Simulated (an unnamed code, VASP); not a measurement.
# One calculation of ScAs6, two programs

```
CELL_PARAMETERS angstrom
2.80617 -7.09635 0.00000
2.80617 7.09635 0.00000
0.00000 0.00000 3.70957
ATOMIC_POSITIONS crystal
Sc 0.50000 0.50000 0.00000
As 0.11180 0.33403 0.50000
As 0.88820 0.66597 0.50000
As 0.33403 0.11180 0.50000
As 0.66597 0.88820 0.50000
As 0.00000 0.50000 0.00000
As 0.50000 0.00000 0.00000
```

Alike in both runs: functional PBE; k mesh 4 × 4 × 6; occupations gaussian, width 0.1 eV; no spin polarisation.

The unnamed code relaxed the structure, and its values are those at the end. VASP's run is a single point on that final structure, the one shown.

```csv
,VASP,unnamed code
version,VASP 6.6.1,unnamed code
potentials or method,"VASP PAW PBE potentials, release 64 (Sc_sv, As)","scalar-relativistic, plane waves, PAW"
plane-wave cutoff (eV),520,420
valence electrons in the cell,41,101
```

|  | VASP | unnamed code | unnamed code less VASP |
| --- | --- | --- | --- |
| gap on the k mesh at the Fermi level (eV) | none | none | - |
| pressure (GPa) | 0.1 | 0.0 | -0.18 |
| rms of the force components (eV/Å) | 0.010 | 0.002 | -0.0074 |

A gap of «none» marks a metal or a gap that the smearing closes. The functional is the same, so the differences come from potentials, cutoffs and numerics. VASP's potentials hold 41 valence electrons a cell and the unnamed code's 101, so a difference there can come from the potentials and not from the codes.

Time and hardware:

|  | unnamed code | VASP |
| --- | --- | --- |
| wall time | 292 s | not given |
| run on | 1 thread | 1 core |
| processor | Intel Xeon Platinum 8259CL (Skylake/Cascade Lake) | virtual AMD Turin |
| launch command | `dft run input.yaml --threads 1 --pin off --max-ram 2560MiB --backend cpu --events-out ev --progress --plain --runs-dir out` | `mpirun -np 1 vasp_std > vasp.out` |

Each time is that of a single run on a shared host, so it is rough. The unnamed code's time covers its whole relaxation, of 18 steps. The unnamed code was a development build. These times show the scale of the cost.
